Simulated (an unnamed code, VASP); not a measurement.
# KCl in VASP and in the unnamed code

```
CELL_PARAMETERS angstrom
0.00000 3.09298 3.15610
3.15610 0.00000 3.15610
3.15610 3.09298 0.00000
ATOMIC_POSITIONS crystal
K 0.00000 0.00000 0.00000
Cl 0.50000 0.50000 0.50000
```

Change from the starting cell: strain -0.0200 x Voigt [0, 1, 0, 0, 0, 0], atoms carried along.

Alike in both runs: task single point; functional r2SCAN; k mesh 6 × 6 × 6; occupations gaussian, width 0.05 eV; no spin polarisation.

|  | VASP | unnamed code |
| --- | --- | --- |
| version | VASP 6.6.1 | unnamed code |
| potentials or method | VASP PAW PBE potentials, release 64 (K_sv, Cl) | scalar-relativistic, plane waves, PAW |
| plane-wave cutoff (eV) | 520 | 500 |
| valence electrons in the cell | 16 | 16 |

|  | VASP | unnamed code | unnamed code less VASP |
| --- | --- | --- | --- |
| gap on the k mesh at the Fermi level (eV) | 5.86 | 5.85 | -0.004 |
| least direct gap on the mesh (eV) | 5.86 | 5.85 | -0.004 |
| pressure (GPa) | 0.2 | 0.2 | +0.03 |
| traceless stress, the component that is largest in VASP (GPa) | 0.61 | 0.60 | -0.008 |

VASP's potentials were made for PBE, not for r2SCAN. With one functional, cell and mesh, what is left measures potentials, basis and numerics.

Cost of the runs:

|  | VASP | unnamed code |
| --- | --- | --- |
| wall time | not given | 7.8 s |
| run on | 1 core | 1 thread |
| processor | Intel Xeon 6975P-C (Granite Rapids) | Arm Neoverse N1 |
| launch command | `mpirun -np 1 vasp_std > vasp.out` | `dft run input.yaml --threads 1 --pin off --max-ram 2560MiB --backend cpu --events-out ev --progress --plain --runs-dir out` |

Each time is that of a single run on a host shared with other jobs, which can slow it. A time includes anything else that the run computed. The unnamed code was a development build. These times show the scale of the cost.
